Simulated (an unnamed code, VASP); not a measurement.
# One calculation of Cu, two programs

INCAR

```
SYSTEM = Cu
PREC     = Accurate       ! precision mode
ENCUT    = 600            ! plane-wave cutoff, eV
EDIFF    = 1E-7           ! SCF threshold, eV
ISMEAR   = 0              ! smearing method
SIGMA    = 0.1            ! smearing width, eV
LREAL    = .FALSE.        ! projectors in reciprocal space
LASPH    = .TRUE.         ! aspherical terms in the spheres
NELM     = 120            ! most SCF steps
ALGO     = Normal         ! electronic algorithm
ISIF     = 3              ! what is computed and relaxed
LWAVE    = .FALSE.        ! write WAVECAR
LCHARG   = .FALSE.        ! write CHGCAR
GGA      = PS             ! functional
IBRION   = 2              ! ionic algorithm
NSW      = 80             ! ionic steps
EDIFFG   = -0.05          ! ionic threshold
GGA_COMPAT= .FALSE.      
NELMIN   = 4
```

KPOINTS

```
Automatic mesh
0
G
  8 8 8
  0 0 0
```

Contents of POSCAR:

```
Cu
1.0
    0.0000000000      2.0011941402      2.0011941402
    2.0011941402      0.0000000000      2.0011941402
    2.0011941402      2.0011941402      0.0000000000
Cu
1
Direct
    0.0000000000      0.0000000000      0.0000000000
```

Input for the unnamed code:

```yaml
crystal:
  lattice:
    - [0.0, 2.0011941402, 2.0011941402]
    - [2.0011941402, 0.0, 2.0011941402]
    - [2.0011941402, 2.0011941402, 0.0]
  atoms:
    - { symbol: Cu, position: [0.0, 0.0, 0.0] }
basis:
  ecutwfc: 420
kpoints:
  mp_grid: { grid: [8, 8, 8] }
hamiltonian:
  xc: pbesol
scf:
  occupations: { method: gaussian, width: 0.1 }
output:
  forces: true
  stress: true
  eigenvalues: true
relax:
  adjacent_minimum: "off"
  f_tol: 0.05
  max_steps: 60
  cell: { stress_tol: 0.5 }
```

Alike in both runs: task relaxation of cell and atoms; functional PBEsol; k mesh 8 × 8 × 8; occupations gaussian, width 0.1 eV; no spin polarisation.

|  | VASP | unnamed code |
| --- | --- | --- |
| version | VASP 6.6.1 | unnamed code |
| potentials or method | VASP PAW PBE potentials, release 64 (Cu), cutoff 600 eV | scalar-relativistic, plane waves, PAW |
| valence electrons in the cell | 11 | 19 |

```tsv
	VASP	unnamed code	unnamed code less VASP
gap on the k mesh at the Fermi level, each at its own relaxed structure (eV)	none	none	-
relaxed volume (Å³/atom)	11.43	11.38	-0.049
relaxed cell length with the largest relative difference (Å)	2.528	2.525	-0.0036
```

VASP's potentials were made for PBE, not for PBEsol. A gap of «none» marks a metal or a gap that the smearing closes. VASP's potentials hold 11 valence electrons a cell and the unnamed code's 19, so a difference there can come from the potentials and not from the codes.

Noted on VASP's run: the volume moved by over 15 %.

Time and hardware:

|  | unnamed code | VASP |
| --- | --- | --- |
| wall time | 4.1 s | not given |
| run on | 1 thread | 1 core |
| processor | Intel Xeon Platinum 8375C (Ice Lake) | Intel Xeon 8259CL |
| launch command | `dft run input.yaml --threads 1 --pin off --max-ram 2560MiB --backend cpu --events-out ev --progress --plain --runs-dir out` | `mpirun -np 1 vasp_std > vasp.out` |

Each run was timed once on a shared host, so it is rough. The unnamed code's time covers its whole relaxation, of 6 steps. The unnamed code was a development build. These times show the scale of the cost.
